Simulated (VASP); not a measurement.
A run of VASP 6.6.1 is set up as follows.

Contents of INCAR:

```
ALGO = Normal ; EDIFF = 1E-6
ENCUT = 520 ; GGA_COMPAT = False
ISIF = 2 ; ISMEAR = 0
LASPH = True ; LCHARG = True
LELF = True ; LREAL = Auto
LVHAR = True ; LWAVE = False
NBANDS = 251 ; NELM = 120
NELMDL = -8 ; PREC = Accurate
SIGMA = 0.03
```

The input KPOINTS:

```
k-points
0
Gamma
  1 1 1
```

File POSCAR:

```
Ga24H2N24O
1.0
    9.5670000000      0.0000000000      0.0000000000
    0.0000000000     10.3700000000      0.0000000000
    0.0000000000      0.0000000000     19.1823400000
Ga N O H
24 24 1 2
Direct
    0.1666670000      0.0000000000      0.1303280000
    0.0000000000      0.2500000000      0.1783190000
   -0.0001263200      0.0036486200      0.2821030900
    0.1665548000      0.2683856400      0.3114519800
    0.1666670000      0.5000000000      0.1303280000
    0.0000000000      0.7500000000      0.1783190000
    0.0000763300      0.5040722000      0.2818457400
    0.1676483900      0.7680995600      0.3116012900
    0.5000000000      0.0000000000      0.1303280000
    0.3333330000      0.2500000000      0.1783190000
    0.3331705100      0.0039770800      0.2805993400
    0.4999442400      0.2691725100      0.3111616300
    0.5000000000      0.5000000000      0.1303280000
    0.3333330000      0.7500000000      0.1783190000
    0.3326834300      0.5043634900      0.2813790300
    0.4997738600      0.7590601800      0.3176694700
    0.8333330000      0.0000000000      0.1303280000
    0.6666670000      0.2500000000      0.1783190000
    0.6665527000      0.0038549200      0.2805597300
    0.8333948400      0.2685406700      0.3114689000
    0.8333330000      0.5000000000      0.1303280000
    0.6666670000      0.7500000000      0.1783190000
    0.6673532400      0.5041064600      0.2812169300
    0.8332886100      0.7680314700      0.3108114600
    0.1666670000      0.1885000000      0.1303280000
    0.0000000000      0.4385000000      0.1783190000
   -0.0001163400      0.1893605300      0.2810232800
    0.1665755000      0.4429637600      0.3227091500
    0.1666670000      0.6885000000      0.1303280000
    0.0000000000      0.9385000000      0.1783190000
    0.0004827900      0.6898278700      0.2809902900
    0.1671938800      0.9431588400      0.3224964000
    0.5000000000      0.1885000000      0.1303280000
    0.3333330000      0.4385000000      0.1783190000
    0.3332956700      0.1899259500      0.2808624600
    0.5000802300      0.4439669100      0.3222080600
    0.5000000000      0.6885000000      0.1303280000
    0.3333330000      0.9385000000      0.1783190000
    0.3332417600      0.6898163900      0.2798408700
    0.4999166300      0.9429299600      0.3216128200
    0.8333330000      0.1885000000      0.1303280000
    0.6666670000      0.4385000000      0.1783190000
    0.6666955100      0.1898474200      0.2809329000
    0.8334405600      0.4431640200      0.3228452600
    0.8333330000      0.6885000000      0.1303280000
    0.6666670000      0.9385000000      0.1783190000
    0.6668677900      0.6896655100      0.2802820600
    0.8324133100      0.9428894600      0.3228351900
    0.4882000800      0.7989647600      0.4229345800
    0.5712409500      0.7830702000      0.4508345300
    0.4981511300      0.8940310400      0.3936803300
```

Potentials or basis: VASP PAW LDA potentials, release 64 (Ga_d, N, O, H).

The run is started by

```sh
$ cat potpaw_LDA.64/Ga_d/POTCAR potpaw_LDA.64/N/POTCAR potpaw_LDA.64/O/POTCAR potpaw_LDA.64/H/POTCAR > POTCAR
$ mpirun -np 1 vasp_gam > vasp.out
```

Task: What does it give for the band gap on the k mesh?

Result: 0.76 eV.

Task: What does it give for the largest force?

Result: 2.856 eV/Å.

Forces in eV/Å, atoms in the order of the input:
```
Ga  -0.026  1.742  2.243
Ga   0.001 -0.824 -1.600
Ga   0.006  0.006  0.060
Ga   0.001  0.136 -0.298
Ga   0.001  1.782  2.214
Ga   0.034 -0.865 -1.646
Ga   0.002 -0.002  0.065
Ga   0.011  0.130 -0.297
Ga  -0.012  1.744  2.209
Ga  -0.011 -0.791 -1.611
Ga   0.007 -0.005  0.060
Ga   0.000  0.134 -0.298
Ga  -0.011  1.802  2.215
Ga   0.078 -0.891 -1.461
Ga  -0.001  0.004  0.061
Ga  -0.039  0.135  0.050
Ga   0.039  1.749  2.237
Ga   0.009 -0.800 -1.614
Ga  -0.012 -0.003  0.053
Ga   0.000  0.135 -0.297
Ga   0.010  1.768  2.216
Ga  -0.104 -0.887 -1.486
Ga  -0.001  0.000  0.062
Ga  -0.002  0.126 -0.291
N    0.003 -0.658  1.004
N   -0.007 -0.277 -0.871
N   -0.001  0.067 -0.026
N   -0.004 -0.206 -0.504
N   -0.039 -0.642  0.981
N   -0.017 -0.250 -0.854
N   -0.006  0.064 -0.031
N   -0.007 -0.198 -0.501
N    0.006 -0.661  1.005
N   -0.009 -0.292 -0.912
N   -0.003  0.071 -0.034
N    0.001 -0.205 -0.494
N    0.015 -0.653  0.963
N    0.024 -0.242 -0.889
N   -0.011  0.040 -0.006
N   -0.002 -0.140 -0.337
N   -0.011 -0.657  1.004
N    0.017 -0.289 -0.907
N    0.004  0.070 -0.034
N    0.003 -0.206 -0.504
N    0.025 -0.635  1.001
N   -0.018 -0.250 -0.864
N    0.016  0.041 -0.013
N    0.005 -0.201 -0.502
O   -0.107  0.008 -0.627
H    0.198 -0.112  0.196
H   -0.057  0.089 -0.094
```

Caveat: the k points lie up to 0.66 Å⁻¹ apart; there is no dipole correction, which matters where the two faces differ; semilocal functionals underestimate gaps, and a narrow one can read as zero.

Cost: the LDA single point behind this (51 atoms in its input) took 28 min (wall time) on one MPI rank of Intel Xeon Platinum 8259CL (Skylake/Cascade Lake). The host was shared with other jobs, which can slow a run.
